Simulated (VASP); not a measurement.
Here is a VASP 6.6.1 calculation.

The input INCAR:

```
PREC     = Accurate       # precision mode
ENCUT    = 520            # plane-wave cutoff, eV
EDIFF    = 1E-7           # SCF threshold, eV
ISMEAR   = -1             # smearing method
SIGMA    = 0.05           # smearing width, eV
LREAL    = Auto         
LASPH    = True           # aspherical terms in the spheres
NELM     = 80             # most SCF steps
ALGO     = Normal         # electronic algorithm
ISIF     = 2              # what is computed and relaxed
LWAVE    = False          # write WAVECAR
LCHARG   = True           # write CHGCAR
GGA      = PS             # functional
LELF     = True           # ELF
LVHAR    = True         
NBANDS   = 244            # bands
NELECT   = 384.0        
ISYM     = 0
```

Contents of KPOINTS:

```
Automatic mesh
0
Gamma
  1 1 1
  0.25 0.25 0.25
```

POSCAR

```
Mg47O48
1.0
    9.9058180000      0.0000000000      0.0000000000
    0.0000000000     11.4382530000      0.0000000000
    0.0000000000      0.0000000000     10.0496460000
Mg O
47 48
Direct
    0.1673250000      0.0847050000      0.2474030000
    0.1659540000      0.0836070000      0.7448810000
    0.9998020000      0.3347760000      0.2478200000
    0.9997990000      0.3343440000      0.7432560000
    0.4998120000      0.0825530000      0.2456690000
    0.4997930000      0.0827120000      0.7441670000
    0.3377040000      0.3349910000      0.2466420000
    0.3333300000      0.3326000000      0.7393440000
    0.1668140000      0.5825640000      0.2451640000
    0.1671110000      0.5826280000      0.7446710000
    0.9997970000      0.8332360000      0.2461830000
    0.9997870000      0.8324200000      0.7470970000
    0.8322880000      0.0847150000      0.2474300000
    0.8336470000      0.0835970000      0.7448460000
    0.6618830000      0.3350130000      0.2466460000
    0.6662770000      0.3325970000      0.7393200000
    0.4997480000      0.5788360000      0.2466070000
    0.4997920000      0.5834860000      0.7394200000
    0.3330750000      0.8316280000      0.2471200000
    0.3325810000      0.8331550000      0.7451090000
    0.8327490000      0.5825630000      0.2451590000
    0.8324490000      0.5826370000      0.7446620000
    0.6664840000      0.8316220000      0.2471440000
    0.6670100000      0.8331540000      0.7450750000
    0.9998100000      0.1696850000      0.4943220000
    0.9997930000      0.1679090000      0.9957030000
    0.3335060000      0.1663310000      0.4935830000
    0.3327620000      0.1658750000      0.9946690000
    0.1692880000      0.4166610000      0.4935590000
    0.1665800000      0.4158400000      0.9946380000
    0.9997880000      0.6658500000      0.4959830000
    0.9997770000      0.6655270000      0.9956700000
    0.6660950000      0.1663350000      0.4935730000
    0.6668410000      0.1658860000      0.9946610000
    0.4997950000      0.4164110000      0.9678180000
    0.3334000000      0.6661970000      0.4939230000
    0.3331720000      0.6668520000      0.9947960000
    0.1647490000      0.9165720000      0.4968220000
    0.1661090000      0.9168290000      0.9965030000
    0.8303000000      0.4166470000      0.4935580000
    0.8329920000      0.4158320000      0.9946090000
    0.6661420000      0.6661530000      0.4938810000
    0.6663790000      0.6668500000      0.9948000000
    0.4997970000      0.9135230000      0.4950840000
    0.4997890000      0.9156360000      0.9956430000
    0.8348390000      0.9165520000      0.4967860000
    0.8334560000      0.9168320000      0.9965250000
    0.9998010000      0.1671560000      0.1942290000
    0.9997900000      0.1669560000      0.6934070000
    0.3339700000      0.1642320000      0.1915090000
    0.3328510000      0.1634350000      0.6928980000
    0.1655490000      0.4174900000      0.1913790000
    0.1654510000      0.4176020000      0.6927460000
    0.9997740000      0.6671590000      0.1933350000
    0.9997780000      0.6667900000      0.6945090000
    0.6656430000      0.1642360000      0.1914960000
    0.6667230000      0.1634420000      0.6928800000
    0.4997680000      0.4166220000      0.1756380000
    0.4998050000      0.4166490000      0.7448070000
    0.3310090000      0.6669310000      0.1913690000
    0.3308660000      0.6681150000      0.6929900000
    0.1662600000      0.9169750000      0.1942980000
    0.1650630000      0.9162900000      0.6952250000
    0.8340480000      0.4174810000      0.1913580000
    0.8341420000      0.4176160000      0.6927200000
    0.6685230000      0.6669030000      0.1913640000
    0.6686840000      0.6681300000      0.6929650000
    0.4997730000      0.9149290000      0.1938020000
    0.4997640000      0.9152480000      0.6938830000
    0.8332890000      0.9169530000      0.1943000000
    0.8344880000      0.9162990000      0.6952070000
    0.1638960000      0.0807610000      0.4449120000
    0.1647980000      0.0821460000      0.9432070000
    0.9997690000      0.3360010000      0.4449760000
    0.9997780000      0.3333430000      0.9415610000
    0.4997940000      0.0791820000      0.4434950000
    0.4997800000      0.0814380000      0.9424000000
    0.3153760000      0.3228420000      0.4367610000
    0.3253340000      0.3284310000      0.9410860000
    0.1649450000      0.5847060000      0.4429670000
    0.1658910000      0.5835780000      0.9426000000
    0.9997970000      0.8322320000      0.4442510000
    0.9997550000      0.8326950000      0.9450630000
    0.8356690000      0.0807580000      0.4449300000
    0.8347620000      0.0821400000      0.9431700000
    0.6841560000      0.3228570000      0.4367760000
    0.6742050000      0.3284440000      0.9410700000
    0.4997440000      0.6040860000      0.4363750000
    0.4997640000      0.5917430000      0.9410120000
    0.3297090000      0.8354350000      0.4447350000
    0.3318980000      0.8345640000      0.9432510000
    0.8346210000      0.5847220000      0.4429620000
    0.8336190000      0.5835540000      0.9425740000
    0.6698480000      0.8354210000      0.4447540000
    0.6676110000      0.8345540000      0.9432180000
```

Potentials or basis: VASP PAW PBE potentials, release 64 (Mg, O).

Command:

```console
$ cat potpaw_PBE.64/Mg/POTCAR potpaw_PBE.64/O/POTCAR > POTCAR
$ mpirun -np 1 vasp_std > vasp.out
```

Task: Predict the largest force.

Result: 0.017 eV/Å.

Forces on the atoms (eV/Å):
```
Mg   0.000  0.006  0.000
Mg  -0.001 -0.001  0.002
Mg   0.000  0.004 -0.002
Mg  -0.001 -0.004  0.003
Mg  -0.001  0.003  0.000
Mg   0.000 -0.001  0.002
Mg  -0.003 -0.001 -0.004
Mg   0.001  0.000  0.004
Mg   0.001  0.000  0.001
Mg   0.001 -0.002  0.004
Mg  -0.001  0.004 -0.003
Mg  -0.002  0.001  0.002
Mg  -0.002  0.004 -0.001
Mg  -0.002 -0.001  0.003
Mg   0.001 -0.001 -0.005
Mg  -0.002  0.001  0.004
Mg   0.001  0.001 -0.006
Mg  -0.001 -0.009  0.004
Mg  -0.002  0.002  0.000
Mg  -0.002  0.001  0.002
Mg  -0.002  0.000  0.001
Mg  -0.002 -0.003  0.003
Mg   0.000  0.000 -0.002
Mg  -0.002  0.002  0.002
Mg  -0.003  0.002  0.000
Mg  -0.002  0.001 -0.002
Mg  -0.001 -0.008  0.002
Mg   0.000  0.003  0.000
Mg  -0.003  0.002  0.001
Mg   0.001  0.001 -0.001
Mg   0.000 -0.001 -0.003
Mg  -0.003  0.004  0.000
Mg  -0.002 -0.008  0.003
Mg  -0.002  0.002 -0.001
Mg  -0.002  0.000 -0.017
Mg  -0.007 -0.002  0.001
Mg  -0.001 -0.002 -0.001
Mg  -0.001  0.001 -0.001
Mg  -0.002  0.004  0.001
Mg   0.001  0.004  0.000
Mg  -0.002  0.001  0.002
Mg   0.005  0.000  0.004
Mg  -0.002 -0.002 -0.002
Mg  -0.003 -0.005 -0.003
Mg  -0.002  0.001  0.001
Mg  -0.001  0.001  0.002
Mg  -0.004  0.003 -0.002
O   -0.001 -0.002  0.003
O   -0.001  0.003 -0.003
O   -0.001 -0.004 -0.001
O   -0.004  0.001 -0.004
O    0.000 -0.002 -0.001
O    0.002  0.005 -0.004
O    0.000 -0.001 -0.003
O    0.000  0.001  0.004
O    0.001 -0.002  0.000
O    0.006 -0.001 -0.003
O    0.003  0.002 -0.004
O   -0.001  0.002 -0.004
O   -0.001 -0.004  0.000
O    0.000  0.003 -0.002
O    0.006 -0.004 -0.001
O    0.006  0.004 -0.001
O    0.001  0.000  0.000
O    0.000  0.003 -0.003
O    0.001 -0.001  0.002
O    0.002 -0.001 -0.003
O    0.002 -0.002  0.001
O    0.003  0.002 -0.001
O   -0.003 -0.002  0.001
O    0.000  0.000 -0.002
O    0.005 -0.001  0.004
O    0.003 -0.004  0.000
O    0.003  0.000  0.003
O    0.003  0.001 -0.004
O    0.001  0.001  0.003
O   -0.001 -0.003  0.003
O    0.000 -0.002  0.001
O    0.006  0.003  0.000
O    0.000  0.004  0.006
O    0.002 -0.001 -0.003
O    0.001  0.000  0.004
O    0.002 -0.004  0.004
O   -0.001  0.000  0.002
O    0.001 -0.004  0.002
O    0.005  0.000 -0.001
O   -0.002  0.002  0.001
O    0.001  0.000 -0.002
O    0.000 -0.003 -0.001
O    0.003  0.000  0.002
O    0.001 -0.002 -0.001
O    0.000  0.002  0.005
O    0.002  0.003  0.001
O   -0.001  0.000  0.000
O    0.007 -0.002  0.001
```

Caveat: the cell carries a net charge on a neutralising background, which shifts energy and pressure; the PAW data sets were made with another functional, which shifts forces and pressure a little.

The PBEsol single point behind this (95 atoms in its input) took 94 min of wall time on one MPI rank of virtual AMD Turin. The host was shared, so the time is rough.
